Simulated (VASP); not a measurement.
# Yb (Im-3m) in VASP: a series of runs

Runs on Yb. Level: PBEsol. Tasks: single point, relaxation of cell and atoms.

Program: VASP 6.6.1. These are calculated values, not measurements. Logs are shortened: lines on timing, memory, paths and dates and some standing lists are left out, and cuts for length are marked.

## (1) The cell of the first run

The structure is cubic, space group Im-3m (No. 229). The conventional cell has a = 3.990 Å, b = 3.990 Å, c = 3.990 Å, α = 90.00°, β = 90.00°, γ = 90.00°. Yb (site symmetry m-3m) has 14 Yb at 3.46 to 3.99 Å within 4.5 Å.

This isn't the form of Yb at room conditions, which is fcc.

## (2) Single point, PBEsol, collinear spin, ferromagnetic start

Input file INCAR:

```
SYSTEM = Yb
PREC = Accurate ; ENCUT = 520
EDIFF = 1E-6 ; ISMEAR = -1
SIGMA = 0.05 ; LREAL = .FALSE.
LASPH = .TRUE. ; NELM = 150
ALGO = Normal ; ISIF = 2
LWAVE = .FALSE. ; LCHARG = .TRUE.
ISPIN = 2 ; MAGMOM = 1
LORBIT = 11 ; LMAXMIX = 6
GGA = PS ; LELF = .TRUE.
LVHAR = .TRUE. ; NBANDS = 22
```

Input file KPOINTS:

```
Automatic mesh
0
G
  9 9 9
  0 0 0
```

Input file POSCAR:

```
Yb
1.0
   -1.9951980805      1.9951980805      1.9951980805
    1.9951980805     -1.9951980805      1.9951980805
    1.9951980805      1.9951980805     -1.9951980805
Yb
1
Direct
    0.0000000000      0.0000000000      0.0000000000
```

Potentials or basis: VASP PAW PBE potentials, release 64 (Yb).

Started as:

```bash
$ cat potpaw_PBE.64/Yb/POTCAR > POTCAR
$ mpirun -np 1 vasp_std > vasp.out
```

OUTCAR:

```text
SYSTEM = Yb
   PREC = Accurate
   ENCUT = 520
   EDIFF = 1E-6
   ISMEAR = -1
   LREAL = .FALSE.
   LASPH = .TRUE.
   NELM = 150
   ISIF = 2
   ISPIN = 2
   LORBIT = 11
   GGA = PS

 ion  position               nearest neighbor table
   1  0.000  0.000  0.000-

  LATTYP: Found a body centered cubic cell.
 ALAT       =     3.9903961610

  Lattice vectors:

 A1 = (  -1.9951980805,   1.9951980805,   1.9951980805)
 A2 = (   1.9951980805,  -1.9951980805,   1.9951980805)
 A3 = (   1.9951980805,   1.9951980805,  -1.9951980805)

Analysis of symmetry for initial positions (statically):
=====================================================================
 Subroutine PRICEL returns:
 Original cell was already a primitive cell.

 Routine SETGRP: Setting up the symmetry group for a
 body centered cubic supercell.

 Subroutine GETGRP returns: Found 48 space group operations
 (whereof 48 operations were pure point group operations)
 out of a pool of 48 trial point group operations.

The static configuration has the point symmetry O_h .

Analysis of symmetry for dynamics (positions and initial velocities):
=====================================================================
 Subroutine PRICEL returns:
 Original cell was already a primitive cell.

 Routine SETGRP: Setting up the symmetry group for a
 body centered cubic supercell.

 Subroutine GETGRP returns: Found 48 space group operations
 (whereof 48 operations were pure point group operations)
 out of a pool of 48 trial point group operations.

The dynamic configuration has the point symmetry O_h .

Analysis of structural, dynamic, and magnetic symmetry:
=====================================================================
 Subroutine PRICEL returns:
 Original cell was already a primitive cell.

 Routine SETGRP: Setting up the symmetry group for a
 body centered cubic supercell.

 Subroutine GETGRP returns: Found 48 space group operations
 (whereof 48 operations were pure point group operations)
 out of a pool of 48 trial point group operations.

The overall configuration has the point symmetry O_h .

 Subroutine INISYM returns: Found 48 space group operations
 (whereof 48 operations are pure point group operations),
 and found     1 'primitive' translations

----------------------------------------------------------------------------------------

                                     Primitive cell

  volume of cell :      31.7701

  direct lattice vectors                    reciprocal lattice vectors
    -1.995198081  1.995198081  1.995198081     0.000000000  0.250601685  0.250601685
     1.995198081 -1.995198081  1.995198081     0.250601685  0.000000000  0.250601685
     1.995198081  1.995198081 -1.995198081     0.250601685  0.250601685  0.000000000

  length of vectors
     3.455784447  3.455784447  3.455784447     0.354404301  0.354404301  0.354404301

  position of ions in fractional coordinates (direct lattice)
     0.000000000  0.000000000  0.000000000

  ion indices of the primitive-cell ions
   primitive index   ion index
                 1           1

----------------------------------------------------------------------------------------

 KPOINTS: Automatic mesh

Automatic generation of k-mesh.
 Grid dimensions read from file:
 generate k-points for:    9    9    9

 Generating k-lattice:

  Cartesian coordinates                     Fractional coordinates (reciprocal lattice)
     0.000000000  0.027844632  0.027844632     0.111111111  0.000000000  0.000000000
     0.027844632  0.000000000  0.027844632     0.000000000  0.111111111  0.000000000
     0.027844632  0.027844632  0.000000000     0.000000000  0.000000000  0.111111111

  Length of vectors
     0.039378256  0.039378256  0.039378256

  Shift w.r.t. Gamma in fractional coordinates (k-lattice)
     0.000000000  0.000000000  0.000000000

 Subroutine IBZKPT returns following result:
 ===========================================

 Found     35 irreducible k-points:

 Following reciprocal coordinates:
            Coordinates               Weight
  0.000000  0.000000  0.000000      1.000000
  0.111111  0.000000  0.000000     12.000000
  0.222222  0.000000  0.000000     12.000000
  0.333333  0.000000  0.000000     12.000000
  0.444444  0.000000  0.000000     12.000000
  0.111111  0.111111  0.000000     24.000000
[... 16 lines left out ...]
 -0.333333  0.444444  0.111111     48.000000
 -0.444444 -0.444444  0.111111     24.000000
 [... further k-points ...]
   k-points           NKPTS =     35   k-points in BZ     NKDIM =     35   number of bands    NBANDS=     22
   number of dos      NEDOS =    301   number of ions     NIONS =      1
   total plane-waves  NPLWV =  21952
   dimension x,y,z NGX =    28 NGY =   28 NGZ =   28
   dimension x,y,z NGXF=    56 NGYF=   56 NGZF=   56
   ions per type =               1
   NGX,Y,Z   is equivalent  to a cutoff of  13.47, 13.47, 13.47 a.u.
   NGXF,Y,Z  is equivalent  to a cutoff of  26.94, 26.94, 26.94 a.u.
 SYSTEM =  Yb
   PREC   = accura    normal or accurate (medium, high low for compatibility)
   ISTART =      0    job   : 0-new  1-cont  2-samecut
   ICHARG =      2    charge: 1-file 2-atom 10-const
   ISPIN  =      2    spin polarized calculation?
   LNONCOLLINEAR =      F non collinear calculations
   LSORBIT =      F    spin-orbit coupling
   LASPH  =      T    aspherical Exc in radial PAW
   ENCUT  =  520.0 eV  38.22 Ry    6.18 a.u.   6.43  6.43  6.43*2*pi/ulx,y,z
   NELM   =    150;   NELMIN=  2; NELMDL= -5     # of ELM steps
   EDIFF  = 0.1E-05   stopping-criterion for ELM
   LREAL  =      F    real-space projection
   EDIFFG = 0.1E-04   stopping-criterion for IOM
   NSW    =      0    number of steps for IOM
   IBRION =     -1    ionic relax: 0-MD 1-quasi-New 2-CG
   NFREE  =      0    steps in history (QN), initial steepest desc. (CG)
   ISIF   =      2    stress and relaxation
   ISYM   =      2    0-nonsym 1-usesym 2-fastsym
   POTIM  = 0.5000    time-step for ionic-motion
   TEBEG  =    0.0;   TEEND  =   0.0 temperature during run
   PSTRESS=    0.0 pullay stress
   NELECT =      24.0000    total number of electrons
   NUPDOWN=      -1.0000    fix difference up-down
   EMIN   =  10.00;   EMAX   =-10.00  energy-range for DOS
   EFERMI =   0.00;   METHOD = LEGACY
   ISMEAR =    -1;   SIGMA  =   0.05  broadening in eV -4-tet -1-fermi 0-gaus
   EFERMI_NEDOS =   21; number of points for ismear=-14 and -15
   IALGO  =     38    algorithm
   IMIX   =      4    mixing-type and parameters
     AMIX     =   0.40;   BMIX     =  1.00
     AMIX_MAG =   1.60;   BMIX_MAG =  1.00
  volume/ion in A,a.u.               =      31.77       214.39
  Fermi-wavevector in a.u.,A,eV,Ry     =   1.490983  2.817548 30.246146  2.223029
  Thomas-Fermi vector in A             =   2.603695
   LORBIT       =     11    0 simple, 1 ext, 2 COOP (PROOUT), +10 PAW based schemes
   GGA     = PS    functional components
   LHFCALC =     F    Hartree Fock is set to
   AEXX    =    0.0000 exact exchange contribution
   IVDW    =     0    specifies the selected vdW correction
   LEPSILON=     F    determine dielectric tensor
   LRPA    =     F    only Hartree local field effects (RPA)
 spin polarized calculation
  energy-cutoff  :      520.00
  volume of cell :       31.77
 maximum number of plane-waves:       887
 NGX is ok and might be reduce to    28

 number of electron      23.9999997 magnetization      -0.0000661

 number of electron      23.9999997 magnetization       0.0000755

 Free energy of the ion-electron system (eV)
  ---------------------------------------------------
  ext. energy  EPLUGINS =         0.00000000
  ---------------------------------------------------
  free energy    TOTEN  =        -3.94447665 eV

  energy without entropy =       -3.92974798  energy(sigma->0) =       -3.93711231

 E-fermi :   1.7842     XC(G=0): -10.1331

 val. band max:        1.7753270229   @ k =  -0.4444   0.4444   0.3333
 cond. band min:       1.8237678335   @ k =  -0.4444  -0.4444   0.2222
 fundamental gap:      0.0484408106
 Fermi energy:         1.7842107582

 spin component 1

 k-point     1 :       0.0000    0.0000    0.0000
  band No.  band energies     occupation
      1     -49.8240      1.00000
      2     -21.9025      1.00000
      3     -21.9025      1.00000
      4     -21.9025      1.00000
      5      -3.5876      1.00000
      6       1.3204      0.99991
[... 14 lines left out ...]
     21      20.7219      0.00000
     22      20.7226      0.00000

 k-point     2 :       0.1111    0.0000    0.0000
  band No.  band energies     occupation
      1     -49.8202      1.00000
      2     -21.9660      1.00000
      3     -21.9224      1.00000
      4     -21.9027      1.00000
      5      -3.2447      1.00000
      6       1.3210      0.99991
[... 14 lines left out ...]
     21      18.0687      0.00000
     22      18.4295      0.00000

 k-point     3 :       0.2222    0.0000    0.0000
  band No.  band energies     occupation
      1     -49.8107      1.00000
      2     -22.1225      1.00000
      3     -21.9723      1.00000
      4     -21.9034      1.00000
      5      -2.3042      1.00000
      6       1.3252      0.99990
[... 14 lines left out ...]
     21      16.9593      0.00000
     22      17.6127      0.00000
[... 476 lines left out ...]
 k-point    23 :      -0.3333    0.4444    0.1111
  band No.  band energies     occupation
      1     -49.7891      1.00000
      2     -22.3250      1.00000
      3     -22.1200      1.00000
      4     -21.9847      1.00000
      5       0.2326      1.00000
      6       1.2982      0.99994
[... 14 lines left out ...]
     21      17.2953      0.00000
     22      19.7916      0.00000

 k-point    24 :      -0.4444   -0.4444    0.1111
  band No.  band energies     occupation
      1     -49.7858      1.00000
      2     -22.3638      1.00000
      3     -22.1469      1.00000
      4     -21.9843      1.00000
      5       0.7823      1.00000
      6       1.3237      0.99990
[... 14 lines left out ...]
     21      17.5033      0.00000
     22      19.5843      0.00000

 [... further k-points ...]

 spin component 2

 k-point     1 :       0.0000    0.0000    0.0000
  band No.  band energies     occupation
      1     -49.8239      1.00000
      2     -21.9025      1.00000
      3     -21.9025      1.00000
      4     -21.9025      1.00000
      5      -3.5876      1.00000
      6       1.3205      0.99991
[... 14 lines left out ...]
     21      20.7222      0.00000
     22      20.7251      0.00000

 k-point     2 :       0.1111    0.0000    0.0000
  band No.  band energies     occupation
      1     -49.8202      1.00000
      2     -21.9660      1.00000
      3     -21.9224      1.00000
      4     -21.9027      1.00000
      5      -3.2447      1.00000
      6       1.3210      0.99991
[... 14 lines left out ...]
     21      18.0687      0.00000
     22      18.4295      0.00000

 k-point     3 :       0.2222    0.0000    0.0000
  band No.  band energies     occupation
      1     -49.8107      1.00000
      2     -22.1225      1.00000
      3     -21.9723      1.00000
      4     -21.9034      1.00000
      5      -2.3041      1.00000
      6       1.3253      0.99990
[... 14 lines left out ...]
     21      16.9593      0.00000
     22      17.6127      0.00000
[... 476 lines left out ...]
 k-point    23 :      -0.3333    0.4444    0.1111
  band No.  band energies     occupation
      1     -49.7891      1.00000
      2     -22.3250      1.00000
      3     -22.1200      1.00000
      4     -21.9846      1.00000
      5       0.2326      1.00000
      6       1.2983      0.99994
[... 14 lines left out ...]
     21      17.2953      0.00000
     22      19.7916      0.00000

 k-point    24 :      -0.4444   -0.4444    0.1111
  band No.  band energies     occupation
      1     -49.7858      1.00000
      2     -22.3638      1.00000
      3     -22.1469      1.00000
      4     -21.9843      1.00000
      5       0.7823      1.00000
      6       1.3238      0.99990
[... 14 lines left out ...]
     21      17.5033      0.00000
     22      19.5844      0.00000

 [... further k-points ...]

------------------------ aborting loop because EDIFF is reached ----------------------------------------

  FORCE on cell =-STRESS in cart. coord.  units (eV):
  Direction    XX          YY          ZZ          XY          YZ          ZX
  --------------------------------------------------------------------------------------
  -------------------------------------------------------------------------------------
  Total       -0.0557403     -0.0557403     -0.0557403      0.0000000      0.0000000      0.0000000
  in kB       -2.8110063     -2.8110063     -2.8110063      0.0000000      0.0000000      0.0000000
  external PRESSURE =      -2.8110063 kB  Pullay stress =       0.0000000 kB

 VOLUME and BASIS-vectors are now :
 -----------------------------------------------------------------------------
  energy-cutoff  :      520.00
  volume of cell :       31.77
      direct lattice vectors                 reciprocal lattice vectors
    -1.995198081  1.995198081  1.995198081     0.000000000  0.250601685  0.250601685
     1.995198081 -1.995198081  1.995198081     0.250601685  0.000000000  0.250601685
     1.995198081  1.995198081 -1.995198081     0.250601685  0.250601685  0.000000000

 POSITION                                       TOTAL-FORCE (eV/Angst)
 -----------------------------------------------------------------------------------
      0.00000      0.00000      0.00000        -0.000000     -0.000000      0.000000
 -----------------------------------------------------------------------------------
    total drift:                               -0.000000     -0.000000     -0.000000

  FREE ENERGIE OF THE ION-ELECTRON SYSTEM (eV)
  ---------------------------------------------------
  free  energy   TOTEN  =        -3.9444766450 eV

  energy  without entropy=       -3.9297479786  energy(sigma->0) =       -3.93711231

 total charge

# of ion       s       p       d       f       tot
--------------------------------------------------
    1        2.237   5.986   0.343  13.576  22.142

 magnetization (x)

# of ion       s       p       d       f       tot
--------------------------------------------------
    1       -0.000   0.000  -0.000   0.000   0.000
```

It took 2.1 min on 1 thread of Intel Xeon Platinum 8259CL at 2.50GHz (Skylake/Cascade Lake), shared host; peak memory 0.21 GiB.

What came out:

- Free energy: -3.9445 eV
- Pressure: -0.3 GPa
- Band gap on the k mesh: zero (filled and empty bands overlap)
- Net moment: 0.00 μB per cell
- Valence electrons inside the program's atomic spheres: Yb 22.14

Caveat: the PAW data sets were made with another functional, which shifts forces and pressure a little; spin-orbit coupling is left out, which moves the levels of the heavy elements. The state reached can hang on the start; a lower one may exist.

## (3) Relaxation of cell and atoms, PBEsol, collinear spin, ferromagnetic start

This run uses another cell than the first one, of 39.84 Å³/atom.

Input file INCAR:

```
PREC = Accurate
ENCUT = 600
EDIFF = 1E-6
ISMEAR = -1
SIGMA = 0.05
LREAL = F
LASPH = T
NELM = 150
ALGO = Normal
ISIF = 3
LWAVE = F
LCHARG = F
ISPIN = 2
MAGMOM = 1
LORBIT = 11
LMAXMIX = 6
GGA = PS
IBRION = 2
NSW = 80
EDIFFG = -0.01
```

Input file KPOINTS:

```
regular mesh
0
Gamma
  9 9 9
```

Input file POSCAR:

```
Yb
1.0
   -2.1514830000      2.1514830000      2.1514830000
    2.1514830000     -2.1514830000      2.1514830000
    2.1514830000      2.1514830000     -2.1514830000
Yb
1
Direct
    0.0000000000      0.0000000000      0.0000000000
```

Potentials or basis: VASP PAW PBE potentials, release 64 (Yb).

Started as:

```bash
$ cat potpaw_PBE.64/Yb/POTCAR > POTCAR
$ mpirun -np 1 vasp_std > vasp.out
```

Wall time 77 min (1 thread of Intel Xeon Platinum 8259CL at 2.50GHz (Skylake/Cascade Lake), shared host); peak memory 0.27 GiB.

It converged, with:

```
Free energy                                           : -3.9485 eV
Relaxed volume                                        : 31.65 Å³/atom
Relaxed cell                                          : a = 3.451 Å, b = 3.451 Å, c = 3.451 Å, α = 109.47°, β = 109.47°, γ = 109.47°
Space group after relaxing (to 0.1 Å)                 : Im-3m (No. 229)
Energy gained by relaxing                             : 118.1 meV/atom
Ionic steps                                           : 33
Pressure after relaxing                               : 0.0 GPa
Band gap on the k mesh                                : zero (filled and empty bands overlap)
Net moment                                            : 0.00 μB per cell
Valence electrons inside the program's atomic spheres : Yb 22.14
```

Step by step:
```
step  energy change (eV)  largest force (eV/Å)  pressure (GPa)  volume (Å³)
   1              0.0000                0.0000           -4.86        39.84
   2             -0.1101                0.0000           -1.62        33.26
   3             -0.1179                0.0000           -0.57        30.94
   4             -0.1123                0.0000            1.60        29.86
   5             -0.1170                0.0000           -0.47        30.65
   6             -0.1151                0.0000            1.36        30.25
   7             -0.1164                0.0000          -33.31        30.48
   8             -0.1076                0.0000            1.56        29.38
   9             -0.1081                0.0000            2.02        29.43
  10             -0.1087                0.0000            1.63        29.49
  11             -0.1111                0.0000            2.12        29.72
  12             -0.1141                0.0000            1.52        30.10
  13             -0.1153                0.0000            0.82        30.29
  14             -0.1158                0.0000            1.14        30.38
  15             -0.1161                0.0000            2.09        30.43
  16             -0.1162                0.0000            2.08        30.46
  17             -0.1163                0.0000            1.43        30.47
  18             -0.1163                0.0000            0.78        30.47
  19             -0.1163                0.0000            0.76        30.48
  20             -0.1163                0.0000            0.42        30.48
  21             -0.1163                0.0000            0.60        30.48
  22             -0.1163                0.0000            1.44        30.48
  23             -0.1163                0.0000            2.31        30.48
  24             -0.1163                0.0000            1.65        30.48
  25             -0.1163                0.0000            0.76        30.48
  26             -0.1164                0.0000            2.20        30.50
  27             -0.1167                0.0000            2.23        30.56
  28             -0.1171                0.0000            0.72        30.68
  29             -0.1173                0.0000            3.54        30.74
  30             -0.1177                0.0000            1.78        30.86
  31             -0.1181                0.0000            1.28        31.09
  32             -0.1182                0.0000            0.18        31.57
  33             -0.1181                0.0000           -0.02        31.65
```

Final structure:
```cif
data_structure
_symmetry_space_group_name_H-M 'P 1'
_symmetry_Int_Tables_number 1
_cell_length_a 3.4514
_cell_length_b 3.4514
_cell_length_c 3.4514
_cell_angle_alpha 109.471
_cell_angle_beta 109.471
_cell_angle_gamma 109.471
_cell_volume 31.65
loop_
_atom_site_label
_atom_site_type_symbol
_atom_site_fract_x
_atom_site_fract_y
_atom_site_fract_z
_atom_site_occupancy
Yb1 Yb 0.00000 0.00000 0.00000 1
```

Levels at points of the mesh, in eV from the Fermi level:
Spin up:
```csv
k point,band 8,band 9,band 10,band 11,band 12,band 13,band 14,band 15,band 16,band 17
"(0.00, 0.00, 0.00)",-0.47,-0.29,-0.29,-0.29,-0.26,3.05,3.05,3.05,5.21,5.21
```
Spin down:
```tsv
k point	band 9	band 10	band 11	band 12	band 13	band 14	band 15	band 16
(0.00, 0.00, 0.00)	-0.29	-0.29	-0.29	-0.26	3.05	3.05	3.05	5.21
```

Caveat: the volume moved by over 15 % at a fixed basis, so the end points are rough; the PAW data sets were made with another functional, which shifts forces and pressure a little; spin-orbit coupling is left out, which moves the levels of the heavy elements. The state reached can hang on the start; a lower one may exist.

(Part 1 of 2 ends here.)

The gap in the log of VASP goes by the Fermi energy; the results here count the filled bands.